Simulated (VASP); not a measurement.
A run of VASP 6.6.1 is set up as follows.

File INCAR:

```
ALGO = Normal ; EDIFF = 1E-7
EDIFFG = -0.03 ; ENCUT = 520
GGA = PE ; GGA_COMPAT = F
IBRION = 2 ; ISIF = 2
ISMEAR = -1 ; LASPH = T
LCHARG = F ; LREAL = Auto
LWAVE = F ; NELM = 120
NELMIN = 4 ; NSW = 100
PREC = Accurate ; SIGMA = 0.01
```

File KPOINTS:

```
Automatic mesh
0
Gamma
  1 1 1
  0.25 0.25 0.25
```

POSCAR

```
SiC
1.0
    6.1879230300      0.0000000600      0.0000000000
   -3.0939615600      5.3588985100      0.0000000000
    0.0000000000      0.0000000000     10.1287833600
Si C
16 16
Direct
    0.3333333350      0.1666666650      0.9378448600
    0.1666666650      0.3333333350      0.4378448600
    0.0000000000      0.0000000000      0.6879001300
    0.0000000000      0.0000000000      0.1879001300
    0.3333333350      0.6666666650      0.9378448600
    0.1666666650      0.8333333350      0.4378448600
    0.0000000000      0.5000000000      0.6879001300
    0.0000000000      0.5000000000      0.1879001300
    0.8333333350      0.1666666650      0.9378448600
    0.6666666650      0.3333333350      0.4378448600
    0.5000000000      0.0000000000      0.6879001300
    0.5000000000      0.0000000000      0.1879001300
    0.8333333350      0.6666666650      0.9378448600
    0.6666666650      0.8333333350      0.4378448600
    0.5000000000      0.5000000000      0.6879001300
    0.5000000000      0.5000000000      0.1879001300
    0.3333333350      0.1666666650      0.7498071200
    0.1666666650      0.3333333350      0.2498071200
    0.0000000000      0.0000000000      0.5004468900
    0.0000000000      0.0000000000      0.0004468900
    0.3333333350      0.6666666650      0.7498071200
    0.1666666650      0.8333333350      0.2498071200
    0.0000000000      0.5000000000      0.5004468900
    0.0000000000      0.5000000000      0.0004468900
    0.8333333350      0.1666666650      0.7498071200
    0.6666666650      0.3333333350      0.2498071200
    0.5000000000      0.0000000000      0.5004468900
    0.5000000000      0.0000000000      0.0004468900
    0.8333333350      0.6666666650      0.7498071200
    0.6666666650      0.8333333350      0.2498071200
    0.5000000000      0.5000000000      0.5004468900
    0.5000000000      0.5000000000      0.0004468900
```

Potentials or basis: VASP PAW PBE potentials, release 64 (Si, C).

Run with:

```console
$ cat potpaw_PBE.64/Si/POTCAR potpaw_PBE.64/C/POTCAR > POTCAR
$ mpirun -np 1 vasp_std > vasp.out
```

Q: Estimate the energy gained by relaxing.

A: 0.2 meV/atom.

Q: What does it give for the band gap on the k mesh?

A: 4.21 eV.

Forces in eV/Å, atoms in the order of the input:
```
Si   0.000  0.000  0.001
Si   0.000  0.000  0.001
Si   0.000  0.000 -0.001
Si   0.000  0.000 -0.001
Si   0.000  0.000  0.001
Si   0.000  0.000  0.001
Si   0.000  0.000 -0.001
Si   0.000  0.000 -0.001
Si   0.000  0.000  0.001
Si   0.000  0.000  0.001
Si   0.000  0.000 -0.001
Si   0.000  0.000 -0.001
Si   0.000  0.000  0.001
Si   0.000  0.000  0.001
Si   0.000  0.000 -0.001
Si   0.000  0.000 -0.001
C    0.000  0.000 -0.003
C    0.000  0.000 -0.003
C    0.000  0.000  0.004
C    0.000  0.000  0.004
C    0.000  0.000 -0.003
C    0.000  0.000 -0.003
C    0.000  0.000  0.004
C    0.000  0.000  0.004
C    0.000  0.000 -0.003
C    0.000  0.000 -0.003
C    0.000  0.000  0.004
C    0.000  0.000  0.004
C    0.000  0.000 -0.003
C    0.000  0.000 -0.003
C    0.000  0.000  0.004
C    0.000  0.000  0.004
```

Caveat: the k points lie up to 1.17 Å⁻¹ apart; a shifted mesh leaves out Γ, where band edges can lie. A k mesh can miss the band edges.

Time and hardware: the PBE relaxation behind this (32 atoms in its input) took 1.8 min of wall time on one MPI rank of Intel Xeon Platinum 8375C (Ice Lake). The host was shared, so the time is rough.
